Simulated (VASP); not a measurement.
A run of VASP 6.6.1 is set up as follows.

The input POSCAR:

```
Rb
1.0
    2.4686016166     -4.3228840351      0.0000000000
    2.4686016166      4.3228840351      0.0000000000
    0.0000000000      0.0000000000      8.2164333217
Rb
2
Direct
    0.8397110000      0.1602890000      0.7500000000
    0.1602890000      0.8397110000      0.2500000000
```

The input INCAR.step1:

```
SYSTEM = Rb
  PREC = Accurate
  ENCUT = 520
  ISMEAR = 1
  SIGMA = 0.1
  LREAL = .False.
  LASPH = .True.
  NELM = 100
  NBANDS = 16
  GGA = PE
  ALGO = Normal
  EDIFF = 1E-4
  LWAVE = .True.
  LCHARG = .False.
```

The input INCAR.step2:

```
SYSTEM = Rb
  PREC = Accurate
  ENCUT = 520
  EDIFF = 1E-6
  ISMEAR = 1
  SIGMA = 0.1
  LREAL = .False.
  LASPH = .True.
  NELM = 100
  ALGO = Normal
  ISIF = 2
  LWAVE = .False.
  LCHARG = .False.
  METAGGA = R2SCAN
  LMIXTAU = .True.
  NBANDS = 16
  ISTART = 1
```

File KPOINTS:

```
regular mesh
0
Gamma
  7 7 4
  0 0 0
```

Potentials or basis: VASP PAW PBE potentials, release 64 (Rb_sv).

Command:

```sh
$ cat potpaw_PBE.64/Rb_sv/POTCAR > POTCAR
$ cp INCAR.step1 INCAR
$ mpirun -np 1 vasp_std > vasp.out
$ cp INCAR.step2 INCAR
$ mpirun -np 1 vasp_std > vasp.out
```

Q: What does it give for the band gap on the k mesh?

A: Zero (bands 9 and 10 overlap by 2.11 eV).

Q: Estimate the pressure.

A: 0.3 GPa.

Forces in eV/Å, atoms in the order of the input:
```
Rb   0.000  0.003  0.000
Rb   0.000 -0.003  0.000
```

Caveat: the PAW data sets were made with another functional, which shifts forces and pressure a little.

The r2SCAN single point behind this (2 atoms in its input) took 11 min (wall time) on one MPI rank of Intel Xeon Platinum 8375C (Ice Lake). The host was shared with other jobs, which can slow a run.
